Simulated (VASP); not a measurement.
Here is a VASP 6.6.1 calculation.

Contents of POSCAR:

```
Ni
1.0
   -1.3779765466      1.3779765466      1.3779765466
    1.3779765466     -1.3779765466      1.3779765466
    1.3779765466      1.3779765466     -1.3779765466
Ni
1
Direct
    0.0000000000      0.0000000000      0.0000000000
```

INCAR.step1

```
  ALGO = Normal
  EDIFF = 1E-4
  ENCUT = 520
  GGA = PE
  ISMEAR = -1
  LASPH = True
  LCHARG = False
  LREAL = False
  LWAVE = True
  NBANDS = 11
  NELM = 100
  PREC = Accurate
  SIGMA = 0.1
```

File INCAR.step2:

```
  ALGO = Normal
  EDIFF = 1E-6
  ENCUT = 520
  ISIF = 2
  ISMEAR = -1
  ISTART = 1
  LASPH = True
  LCHARG = False
  LMIXTAU = True
  LREAL = False
  LWAVE = False
  METAGGA = R2SCAN
  NBANDS = 11
  NELM = 100
  PREC = Accurate
  SIGMA = 0.1
```

KPOINTS

```
k-points
0
Gamma
  26 26 26
```

Potentials or basis: VASP PAW PBE potentials, release 64 (Ni).

Launch:

```console
$ cat potpaw_PBE.64/Ni/POTCAR > POTCAR
$ cp INCAR.step1 INCAR
$ mpirun -np 1 vasp_std > vasp.out
$ cp INCAR.step2 INCAR
$ mpirun -np 1 vasp_std > vasp.out
```

Task: Predict the band gap on the k mesh.

Result: Zero (band 5 reaches 9.96 eV, above the bottom of band 6 at 8.76 eV).

Task: Predict the pressure.

Result: 0.5 GPa.

Caveat: the PAW data sets were made with another functional, which shifts forces and pressure a little; the run has no spin polarisation. Spin polarisation is off, so any magnetic state and its effect on volume and gap are missing.

The r2SCAN single point behind this took 3.4 min (wall time) on one MPI rank of AMD EPYC 7R43 (Zen 3). The host was shared with other jobs.
